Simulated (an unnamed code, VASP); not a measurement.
# Ti in VASP and in the unnamed code

```
Ti
1.0
     2.71400    0.00000    0.00000
    -1.35700    2.35039    0.00000
     0.00000    0.00000    5.06088
Ti
2
Direct
  0.33333 0.66667 0.25000
  0.66667 0.33333 0.75000
```

Change from the starting cell: strain -0.080 along x and y, +0.080 along z, atoms carried along.

Alike in both runs: task single point; functional PBEsol; k mesh 18 × 18 × 10; occupations gaussian, width 0.15 eV; no spin polarisation.

|  | VASP | unnamed code |
| --- | --- | --- |
| version | VASP 6.6.1 | unnamed code |
| potentials or method | VASP PAW PBE potentials, release 64 (Ti_sv) | scalar-relativistic, plane waves, PAW |
| plane-wave cutoff (eV) | 520 | 420 |
| valence electrons in the cell | 24 | 24 |

```csv
,VASP,unnamed code,unnamed code less VASP
gap on the k mesh at the Fermi level (eV),none,none,-
pressure (GPa),3.5,3.9,+0.41
"traceless stress, the component that is largest in VASP (GPa)",-9.20,-9.31,-0.106
```

VASP's potentials were made for PBE, not for PBEsol. A gap of «none» marks a metal or a gap that the smearing closes. The functional is the same, so the differences come from potentials, cutoffs and numerics.

Run times:

|  | VASP | unnamed code |
| --- | --- | --- |
| wall time | not given | 16 s |
| run on | 1 core | 1 thread |
| processor | AMD EPYC 9R45 (Zen 5) | Intel Xeon at 2.5 GHz (Skylake/Cascade Lake) |
| launch command | `mpirun -np 1 vasp_std > vasp.out` | `dft run input.yaml --threads 1 --pin off --max-ram 2560MiB --backend cpu --events-out ev --progress --plain --runs-dir out` |

Each time is that of a single run on a host shared with other jobs, which can slow it. A run may also have computed things that aren't shown. The unnamed code was a development build. These times show the scale of the cost.
